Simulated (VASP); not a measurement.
YTaTe2I, 10 atoms in the cell. It takes space group P6_3/mmc (No. 194, hexagonal). Conventional cell: a = 5.197 Å, b = 5.197 Å, c = 11.210 Å, α = 90.00°, β = 90.00°, γ = 120.00°. Within 4.2 Å of Y (site symmetry -6m2) lie 3 I at 3.00 Å and 8 Te at 3.44 to 3.70 Å and 6 Ta at 4.11 Å. Within 3.7 Å of Ta (site symmetry -3m) lie 2 I at 2.80 Å and 6 Te at 3.07 Å. Within 4.0 Å of Te (site symmetry 3m) lie 3 Ta at 3.07 Å and 3 Te at 3.26 Å and 4 Y at 3.44 to 3.70 Å and 3 I at 3.70 Å. I (site symmetry -6m2) has 2 Ta at 2.80 Å and 3 Y at 3.00 Å and 6 Te at 3.70 Å within 3.8 Å. The cell was generated, and may not be a known phase.

| Property | Result |
| --- | --- |
| Program | VASP 6.6.1 |
| Task | single point |
| Functional | PBE |
| Potentials or basis | VASP PAW PBE potentials, release 64 (Y_sv, Ta_pv, Te, I) |
| Cutoff | 520 eV |
| k mesh | 3 × 3 × 2 |
| Occupations | gaussian, width 0.2 eV |
| Spin | no spin polarisation |
| Dipole correction | no |
| Further INCAR settings | ALGO = Normal; EDIFF = 1e-06; NBANDS = 52 |

Potentials or basis: VASP PAW PBE potentials, release 64 (Y_sv, Ta_pv, Te, I).

Command:

```bash
$ cat potpaw_PBE.64/Y_sv/POTCAR potpaw_PBE.64/Ta_pv/POTCAR potpaw_PBE.64/Te/POTCAR potpaw_PBE.64/I/POTCAR > POTCAR
$ mpirun -np 1 vasp_std > vasp.out
```

Hardware: 1 thread of Intel Xeon 8259CL (shared host).

Estimate the wall time of this run.

Wall time 3.8 min on 1 thread of Intel Xeon 8259CL (shared host), peak memory 0.4 GiB. Counts: scf iterations 15, k points 6.
